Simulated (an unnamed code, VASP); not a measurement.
## Hf2CO2: VASP beside the unnamed code

Contents of POSCAR:

```
Hf2CO2
1.0
    3.2751291549      0.0000000000      0.0000000000
   -1.6375645775      2.8363450489      0.0000000000
    0.0000000000      0.0000000000     26.1400000000
O Hf C
2 2 1
Direct
    0.3333333333      0.6666666667      0.5343810981
    0.0000000000      0.0000000000      0.7090282211
    0.0000000000      0.0000000000      0.5691353443
    0.3333333333      0.6666666667      0.6741326907
    0.6666666667      0.3333333333      0.6216340732
```

Contents of INCAR.step1:

```
SYSTEM = Hf2CO2
  PREC = Accurate
  ENCUT = 580
  ISMEAR = 0
  SIGMA = 0.04
  LREAL = .FALSE.
  LASPH = .TRUE.
  NELM = 120
  LDIPOL = .TRUE.
  IDIPOL = 3
  DIPOL = 0.5 0.5 0.622
  NBANDS = 26
  GGA = PE
  ALGO = Normal
  EDIFF = 1E-5
  LWAVE = .TRUE.
  LCHARG = .FALSE.
  GGA_COMPAT = .FALSE.
  NELMDL = -8
```

Contents of INCAR.step2:

```
SYSTEM = Hf2CO2
  PREC = Accurate
  ENCUT = 580
  EDIFF = 1E-6
  ISMEAR = 0
  SIGMA = 0.04
  LREAL = .FALSE.
  LASPH = .TRUE.
  NELM = 120
  ALGO = Normal
  ISIF = 2
  LWAVE = .FALSE.
  LCHARG = .TRUE.
  LDIPOL = .TRUE.
  IDIPOL = 3
  DIPOL = 0.5 0.5 0.622
  METAGGA = R2SCAN
  LMIXTAU = .TRUE.
  LUSE_VDW = .TRUE.
  IVDW_NL = 2
  BPARAM = 11.95
  CPARAM = 0.0093
  LELF = .TRUE.
  LVHAR = .TRUE.
  LVACPOTAV = .TRUE.
  NBANDS = 26
  ISTART = 1
  GGA_COMPAT = .FALSE.
```

The input KPOINTS:

```
Automatic mesh
0
G
  12 12 1
  0 0 0
```

Input for the unnamed code:

```yaml
crystal:
  lattice:
    - [3.2751291549, 0.0, 0.0]
    - [-1.6375645775, 2.8363450489, 0.0]
    - [0.0, 0.0, 26.14]
  atoms:
    - { symbol: O, position: [0.3333333333, 0.6666666667, 0.5343810981] }
    - { symbol: Hf, position: [0.0, 0.0, 0.5691353443] }
    - { symbol: C, position: [0.6666666667, 0.3333333333, 0.6216340732] }
    - { symbol: Hf, position: [0.3333333333, 0.6666666667, 0.6741326907] }
    - { symbol: O, position: [0.0, 0.0, 0.7090282211] }
basis:
  ecutwfc: 500
kpoints:
  mp_grid: { grid: [12, 12, 1] }
hamiltonian:
  xc: r2scan
  dispersion: rvv10
  pseudopotentials: { kind: paw, paw: { folder: soft_1 } }
scf:
  occupations: { method: gaussian, width: 0.04 }
  n_extra_bands: 7
  max_iter: 160
output:
  forces: true
  eigenvalues: true
  write_density: true
  write_potential: true
  elf: true
  volumetric_format: npy
efield:
  axis: 3
  dipole_correction: true
```

Alike in both runs: task single point; functional r2SCAN; dispersion rVV10; k mesh 12 × 12 × 1; occupations gaussian, width 0.04 eV; no spin polarisation.

```csv
,VASP,unnamed code
version,VASP 6.6.1,unnamed code
potentials or method,"VASP PAW PBE potentials, release 64 (O, Hf_pv, C), cutoff 580 eV","scalar-relativistic, plane waves, PAW"
valence electrons in the cell,36,68
```

|  | VASP | unnamed code | unnamed code less VASP |
| --- | --- | --- | --- |
| gap on the k mesh at the Fermi level (eV) | 1.36 | 1.32 | -0.044 |
| least direct gap on the mesh (eV) | 2.58 | 2.53 | -0.045 |
| rms of the force components (eV/Å) | 0.062 | 0.018 | -0.0434 |

VASP's potentials were made for PBE, not for r2SCAN. VASP's potentials hold 36 valence electrons a cell and the unnamed code's 68, so a difference there can come from the potentials and not from the codes. The unnamed code's warnings: xc potential rough in thin density.

Neither program's run includes spin-orbit coupling.

Time and hardware:

|  | VASP | unnamed code |
| --- | --- | --- |
| wall time | not given | 53 s |
| run on | 1 core | 2 threads |
| processor | Intel Xeon 8259CL | AMD EPYC 7R43 (Zen 3) |
| launch command | `mpirun -np 1 vasp_std > vasp.out` | `dft run input.yaml --threads 2 --pin off --max-ram 5120MiB --backend cpu --events-out ev --progress --plain --runs-dir out` |

Each time is that of a single run on a shared host, so it is rough. A run may also have computed things that aren't shown. The unnamed code was a development build. These times show the scale of the cost.
